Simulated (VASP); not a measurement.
A run of VASP 6.6.1 is set up as follows.

File INCAR:

```
SYSTEM = SiO2
ALGO     = Normal         ! electronic algorithm
EDIFF    = 1E-7           ! SCF threshold, eV
EDIFFG   = -0.01          ! ionic threshold
ENCUT    = 600            ! plane-wave cutoff, eV
GGA      = PE             ! functional
IBRION   = 2              ! ionic algorithm
ISIF     = 4              ! what is computed and relaxed
ISMEAR   = 0              ! smearing method
LASPH    = .True.         ! aspherical terms in the spheres
LCHARG   = .False.        ! write CHGCAR
LREAL    = .False.        ! projectors in reciprocal space
LWAVE    = .False.        ! write WAVECAR
NELM     = 60             ! most SCF steps
NSW      = 50             ! ionic steps
PREC     = Accurate       ! precision mode
SIGMA    = 0.02           ! smearing width, eV
```

The input KPOINTS:

```
k-points
0
Gamma
  6 6 6
  0 0 0
```

File POSCAR:

```
SiO2
1.0
    0.0000000000      4.6556966990      7.2958880393
    2.3284685095      0.0000000000      7.2958880393
    2.3284685095      4.6556966990      0.0000000000
Si O
4 8
Direct
    0.5627272679      0.5627272679      0.9372727321
    0.3127272679      0.3127272679      0.6872727321
    0.6872727321      0.6872727321      0.3127272679
    0.9372727321      0.9372727321      0.5627272679
    0.6250000000      0.1250000000      0.6250000000
    0.6250000000      0.6250000000      0.1250000000
    0.6250000000      0.6250000000      0.6250000000
    0.1250000000      0.6250000000      0.6250000000
    0.1825791124      0.8174208876      0.1825791124
    0.8174208876      0.1825791124      0.8174208876
    0.4325791124      0.0674208876      0.4325791124
    0.0674208876      0.4325791124      0.0674208876
```

Potentials or basis: VASP PAW PBE potentials, release 64 (Si, O).

Launch:

```console
$ cat potpaw_PBE.64/Si/POTCAR potpaw_PBE.64/O/POTCAR > POTCAR
$ mpirun -np 1 vasp_std > vasp.out
```

Task: Estimate the band gap on the k mesh.

Result: 5.88 eV.

The path:
| step | energy change (eV) | largest force (eV/Å) | pressure (GPa) | volume (Å³) |
| --- | --- | --- | --- | --- |
| 1 | 0.0000 | 0.4292 | 9.94 | 158.18 |
| 2 | -0.0232 | 0.2288 | 8.76 | 158.18 |
| 3 | -0.0255 | 0.3256 | 8.25 | 158.18 |
| 4 | -0.0159 | 0.5649 | 7.32 | 158.18 |
| 5 | -0.0297 | 0.0074 | 7.92 | 158.18 |
| 6 | -0.0301 | 0.0005 | 7.92 | 158.18 |
| 7 | -0.0304 | 0.0101 | 7.94 | 158.18 |
| 8 | -0.0302 | 0.0317 | 7.96 | 158.18 |
| 9 | -0.0305 | 0.0172 | 7.94 | 158.18 |
| 10 | -0.0305 | 0.0483 | 7.90 | 158.18 |
| 11 | -0.0305 | 0.0110 | 7.93 | 158.18 |
| 12 | -0.0306 | 0.0023 | 7.88 | 158.18 |

A k mesh can miss the band edges.

Timing: the PBE cell relaxation behind this (12 atoms in its input) took 54 min of wall time on one MPI rank of virtual AMD Turin. The host was shared with other jobs, which can slow a run.
